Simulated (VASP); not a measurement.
# Al (Fm-3m) in VASP: notebook

Al is run at these levels: PBEsol; tasks: elastic constants.

All numbers are computed with VASP 6.6.1; they aren't measurements. Logs are shortened: lines on timing, memory, paths and dates and some standing lists are left out, and cuts for length are marked.

## 1. The cell of the first run

The structure is cubic, space group Fm-3m (No. 225). The conventional cell has a = 3.983 Å, b = 3.983 Å, c = 3.983 Å, α = 90.00°, β = 90.00°, γ = 90.00°. Within 3.7 Å of Al (site symmetry m-3m) lie 12 Al at 2.82 Å.

## 2. Elastic constants, PBEsol

The input, INCAR:

```
SYSTEM = Al
  ALGO = Normal
  EDIFF = 1E-8
  ENCUT = 600
  GGA = PS
  IBRION = 6
  ISIF = 3
  ISMEAR = -1
  LASPH = .True.
  LCHARG = .True.
  LREAL = .False.
  LWAVE = .False.
  NELM = 60
  NFREE = 2
  NSW = 1
  POTIM = 0.015
  PREC = Accurate
  SIGMA = 0.05
```

The input, KPOINTS:

```
k-points
0
Gamma
  24 24 24
  0 0 0
```

The input, POSCAR:

```
Al
1.0
    0.0000000000      1.9916536633      1.9916536633
    1.9916536633      0.0000000000      1.9916536633
    1.9916536633      1.9916536633      0.0000000000
Al
1
Direct
    0.0000000000      0.0000000000      0.0000000000
```

Potentials or basis: VASP PAW PBE potentials, release 64 (Al).

Run with:

```
> cat potpaw_PBE.64/Al/POTCAR > POTCAR
> mpirun -np 1 vasp_std > vasp.out
```

OUTCAR:

```text
SYSTEM = Al
   EDIFF = 1E-8
   ENCUT = 600
   GGA = PS
   IBRION = 6
   ISIF = 3
   ISMEAR = -1
   LASPH = .True.
   LREAL = .False.
   NELM = 60
   NFREE = 2
   NSW = 1
   POTIM = 0.015
   PREC = Accurate

 ion  position               nearest neighbor table
   1  0.000  0.000  0.000-

  LATTYP: Found a face centered cubic cell.
 ALAT       =     3.9833073266

  Lattice vectors:

 A1 = (   0.0000000000,   1.9916536633,   1.9916536633)
 A2 = (   1.9916536633,   0.0000000000,   1.9916536633)
 A3 = (   1.9916536633,   1.9916536633,   0.0000000000)

Analysis of symmetry for initial positions (statically):
=====================================================================
 Subroutine PRICEL returns:
 Original cell was already a primitive cell.

 Routine SETGRP: Setting up the symmetry group for a
 face centered cubic supercell.

 Subroutine GETGRP returns: Found 48 space group operations
 (whereof 48 operations were pure point group operations)
 out of a pool of 48 trial point group operations.

The static configuration has the point symmetry O_h .

Analysis of symmetry for dynamics (positions and initial velocities):
=====================================================================
 Subroutine PRICEL returns:
 Original cell was already a primitive cell.

 Routine SETGRP: Setting up the symmetry group for a
 face centered cubic supercell.

 Subroutine GETGRP returns: Found 48 space group operations
 (whereof 48 operations were pure point group operations)
 out of a pool of 48 trial point group operations.

The dynamic configuration has the point symmetry O_h .

 Subroutine INISYM returns: Found 48 space group operations
 (whereof 48 operations are pure point group operations),
 and found     1 'primitive' translations

----------------------------------------------------------------------------------------

                                     Primitive cell

  volume of cell :      15.8005

  direct lattice vectors                    reciprocal lattice vectors
     0.000000000  1.991653663  1.991653663    -0.251047664  0.251047664  0.251047664
     1.991653663  0.000000000  1.991653663     0.251047664 -0.251047664  0.251047664
     1.991653663  1.991653663  0.000000000     0.251047664  0.251047664 -0.251047664

  length of vectors
     2.816623622  2.816623622  2.816623622     0.434827309  0.434827309  0.434827309

  position of ions in fractional coordinates (direct lattice)
     0.000000000  0.000000000  0.000000000

  ion indices of the primitive-cell ions
   primitive index   ion index
                 1           1

----------------------------------------------------------------------------------------

 KPOINTS: k-points

Automatic generation of k-mesh.
 Grid dimensions read from file:
 generate k-points for:   24   24   24

 Generating k-lattice:

  Cartesian coordinates                     Fractional coordinates (reciprocal lattice)
    -0.010460319  0.010460319  0.010460319     0.041666667  0.000000000  0.000000000
     0.010460319 -0.010460319  0.010460319     0.000000000  0.041666667  0.000000000
     0.010460319  0.010460319 -0.010460319     0.000000000  0.000000000  0.041666667

  Length of vectors
[... 81 lines left out ...]
   LHFCALC =     F    Hartree Fock is set to
   AEXX    =    0.0000 exact exchange contribution
   IVDW    =     0    specifies the selected vdW correction
   LEPSILON=     F    determine dielectric tensor
   LRPA    =     F    only Hartree local field effects (RPA)
 finite differences with symmetry
 non-spin polarized calculation
  energy-cutoff  :      600.00
  volume of cell :       15.80
 maximum number of plane-waves:       544
   NGX = 11   NGY = 11   NGZ = 11

--------------------------------------- Ionic step        1  -------------------------------------------

 number of electron       3.0000000 magnetization

 Free energy of the ion-electron system (eV)
  ---------------------------------------------------
  ext. energy  EPLUGINS =         0.00000000
  ---------------------------------------------------
  free energy    TOTEN  =        -4.09021188 eV

  energy without entropy =       -4.08660832  energy(sigma->0) =       -4.08841010

------------------------ aborting loop because EDIFF is reached ----------------------------------------

  FORCE on cell =-STRESS in cart. coord.  units (eV):
  Direction    XX          YY          ZZ          XY          YZ          ZX
  --------------------------------------------------------------------------------------
  -------------------------------------------------------------------------------------
  Total        0.2011924      0.2011924      0.2011924      0.0000000      0.0000000     -0.0000000
  in kB       20.4009615     20.4009615     20.4009615      0.0000000      0.0000000     -0.0000000
  external PRESSURE =      20.4009615 kB  Pullay stress =       0.0000000 kB
[... 86 lines left out ...]
  FREE ENERGIE OF THE ION-ELECTRON SYSTEM (eV)
  ---------------------------------------------------
  free  energy   TOTEN  =        -4.0858258667 eV

  energy  without entropy=       -4.0824173568  energy(sigma->0) =       -4.08412161

[... ionic steps 4 to 12 ...]

--------------------------------------- Ionic step       13  -------------------------------------------

 number of electron       3.0000000 magnetization

------------------------ aborting loop because EDIFF is reached ----------------------------------------
[... 65 lines left out ...]
--------------------------------------- Ionic step       15  -------------------------------------------

 number of electron       3.0000000 magnetization

 Free energy of the ion-electron system (eV)
  ---------------------------------------------------
  ext. energy  EPLUGINS =         0.00000000
  ---------------------------------------------------
  free energy    TOTEN  =        -4.09021188 eV

  energy without entropy =       -4.08660832  energy(sigma->0) =       -4.08841010

 E-fermi :   8.4209     XC(G=0): -10.4159

 val. band max:        8.4191072395   @ k =  -0.4583   0.3333   0.0417
 cond. band min:       8.4306199613   @ k =  -0.4167   0.3750   0.0000
 fundamental gap:      0.0115127218
 Fermi energy:         8.4209347048

 k-point     1 :       0.0000    0.0000    0.0000
  band No.  band energies     occupation
      1      -3.0244      2.00000
      2      21.2441      0.00000
      3      21.2441      0.00000
      4      21.2441      0.00000
      5      23.0693      0.00000
[... 177 lines left out ...]
 k-point    24 :       0.4583    0.0417    0.0000
  band No.  band energies     occupation
      1       2.4310      2.00000
      2       5.4136      2.00000
      3      18.9316      0.00000
      4      19.4281      0.00000
      5      20.2118      0.00000

 [... further k-points ...]
[... 5 lines left out ...]
  --------------------------------------------------------------------------------------
  -------------------------------------------------------------------------------------
  Total        0.2011924      0.2011924      0.2011924      0.0000000     -0.0000000      0.0000000
  in kB       20.4009609     20.4009609     20.4009609      0.0000000     -0.0000000      0.0000000
  external PRESSURE =      20.4009609 kB  Pullay stress =       0.0000000 kB
[... 16 lines left out ...]
  FREE ENERGIE OF THE ION-ELECTRON SYSTEM (eV)
  ---------------------------------------------------
  free  energy   TOTEN  =        -4.0902118777 eV

  energy  without entropy=       -4.0866083162  energy(sigma->0) =       -4.08841010

 INTERNAL STRAIN TENSORS FROM STRAINED CELLS
 ============================================

 INTERNAL STRAIN TENSOR FOR ION    1 for displacements in x,y,z  (eV/Angst):
          X           Y           Z          XY          YZ          ZX
  --------------------------------------------------------------------------------
  x    -0.00000     0.00000    -0.00000     0.00000    -0.00000     0.00000
  y     0.00000     0.00000    -0.00000    -0.00000    -0.00000     0.00000
  z    -0.00000    -0.00000    -0.00000     0.00000     0.00000     0.00000

 INTERNAL STRAIN TENSORS FROM DISPLACED ATOMS
 ============================================

 INTERNAL STRAIN TENSOR FOR ION    1 for displacements in x,y,z  (eV/Angst):
          X           Y           Z          XY          YZ          ZX
  --------------------------------------------------------------------------------
  x     0.00000     0.00000     0.00000     0.00000     0.00000     0.00000
  y     0.00000     0.00000     0.00000     0.00000     0.00000     0.00000
  z     0.00000     0.00000     0.00000     0.00000     0.00000     0.00000

 Eigenvectors and eigenvalues of the dynamical matrix
 ----------------------------------------------------

   1 f/i=    0.000000 THz     0.000000 2PiTHz    0.000000 cm-1     0.000000 meV
             X         Y         Z           dx          dy          dz
      0.000000  0.000000  0.000000     0.707107   -0.707107    0.000000

   2 f/i=    0.000000 THz     0.000000 2PiTHz    0.000000 cm-1     0.000000 meV
             X         Y         Z           dx          dy          dz
      0.000000  0.000000  0.000000    -0.707107   -0.707107    0.000000

   3 f/i=    0.000000 THz     0.000000 2PiTHz    0.000000 cm-1     0.000000 meV
             X         Y         Z           dx          dy          dz
      0.000000  0.000000  0.000000     0.000000    0.000000    1.000000

--------------------------------------------------------------------------------------------------------

 ELASTIC MODULI CONTR FROM IONIC RELAXATION (kBar)
 Direction    XX          YY          ZZ          XY          YZ          ZX
 --------------------------------------------------------------------------------
 XX           0.0000      0.0000      0.0000      0.0000      0.0000      0.0000
 YY           0.0000      0.0000      0.0000      0.0000      0.0000      0.0000
 ZZ           0.0000      0.0000      0.0000      0.0000      0.0000      0.0000
 XY           0.0000      0.0000      0.0000      0.0000      0.0000      0.0000
 YZ           0.0000      0.0000      0.0000      0.0000      0.0000      0.0000
 ZX           0.0000      0.0000      0.0000      0.0000      0.0000      0.0000
 --------------------------------------------------------------------------------

 TOTAL ELASTIC MODULI (kBar)
 Direction    XX          YY          ZZ          XY          YZ          ZX
 --------------------------------------------------------------------------------
 XX        1169.6871    759.2758    759.2758      0.0000     -0.0000     -0.0000
 YY         759.2758   1169.6871    759.2758     -0.0000      0.0000      0.0000
 ZZ         759.2758    759.2758   1169.6871     -0.0000      0.0000      0.0000
 XY           0.0000     -0.0000     -0.0000    251.0738      0.0000      0.0000
 YZ          -0.0000      0.0000      0.0000      0.0000    251.0738      0.0000
 ZX          -0.0000      0.0000      0.0000      0.0000      0.0000    251.0738
 --------------------------------------------------------------------------------
```

Run time: 24 min. Hardware: 1 thread of Oxide Virtual Turin-like, shared host; peak memory 0.65 GiB.

What came out:

```yaml
Elastic_constants_C11_C12_C44: 119, 78, 25 GPa
Voigt_bulk_modulus: 92 GPa
```

Elastic tensor in Voigt notation (GPa, in the Cartesian axes of the cell as first typed):
```
119  78  78   0   0   0
 78 119  78   0   0   0
 78  78 119   0   0   0
  0   0   0  25   0   0
  0   0   0   0  25   0
  0   0   0   0   0  25
```

Clamped-ion elastic tensor (GPa):
```
119  78  78   0   0   0
 78 119  78   0   0   0
 78  78 119   0   0   0
  0   0   0  25   0   0
  0   0   0   0  25   0
  0   0   0   0   0  25
```

Pressure term: the cell is under a pressure of 2.0 GPa, the mean of the first three numbers on OUTCAR's first "in kB" line. By convention, VASP's IBRION = 6 tables give the curvature of the energy in logarithmic strain, while the moduli and stability follow from the slopes of stress against strain. In a stressed cell the two differ by the pressure in the nine constants of the upper-left block (C11, C12, …, C33). So 2.0 GPa was added to those nine, and the others, such as C44, are unchanged. That makes C11 119 GPa in place of 117, and the Voigt bulk modulus 92 GPa in place of 90. The table in the OUTCAR excerpt is as VASP printed it.

Caveat: the cell is under stress, which shifts elastic constants; the PAW data sets were made with another functional, which shifts forces and pressure a little.

## 3. Elastic constants, PBEsol

This run uses another cell than the first one, of 15.98 Å³/atom.

The input, INCAR:

```
PREC = Accurate ; ENCUT = 600
EDIFF = 1E-8 ; ISMEAR = -1
SIGMA = 0.05 ; LREAL = F
LASPH = T ; NELM = 60
ALGO = Normal ; ISIF = 3
LWAVE = F ; LCHARG = F
GGA = PS ; IBRION = 6
NFREE = 2 ; POTIM = 0.015
NSW = 1
```

The input, KPOINTS:

```
regular mesh
0
Gamma
  24 24 24
```

The input, POSCAR:

```
Al
1.0
    0.0000000000      1.9990627627      1.9990627627
    1.9990627627      0.0000000000      1.9990627627
    1.9990627627      1.9990627627      0.0000000000
Al
1
Direct
    0.0000000000      0.0000000000      0.0000000000
```

Potentials or basis: VASP PAW PBE potentials, release 64 (Al).

Run with:

```
> cat potpaw_PBE.64/Al/POTCAR > POTCAR
> mpirun -np 1 vasp_std > vasp.out
```

It took 21 min on 1 thread of Oxide Virtual Turin-like, shared host; peak memory 0.65 GiB.

The run converged. Its results:

```yaml
Elastic_constants_C11_C12_C44: 111, 75, 22 GPa
Voigt_bulk_modulus: 87 GPa
```

Elastic tensor in Voigt notation (GPa, in the Cartesian axes of the cell as first typed):
```
111  75  75   0   0   0
 75 111  75   0   0   0
 75  75 111   0   0   0
  0   0   0  22   0   0
  0   0   0   0  22   0
  0   0   0   0   0  22
```

Clamped-ion elastic tensor (GPa):
```
111  75  75   0   0   0
 75 111  75   0   0   0
 75  75 111   0   0   0
  0   0   0  22   0   0
  0   0   0   0  22   0
  0   0   0   0   0  22
```

Pressure term: here the cell is under a pressure of 1.1 GPa, so 1.1 GPa was added to the nine constants of the upper-left block (C11, C12, …, C33). That makes C11 111 GPa in place of 110, and the Voigt bulk modulus 87 GPa in place of 86.

Caveat: the cell is under stress, which shifts elastic constants; the PAW data sets were made with another functional, which shifts forces and pressure a little.
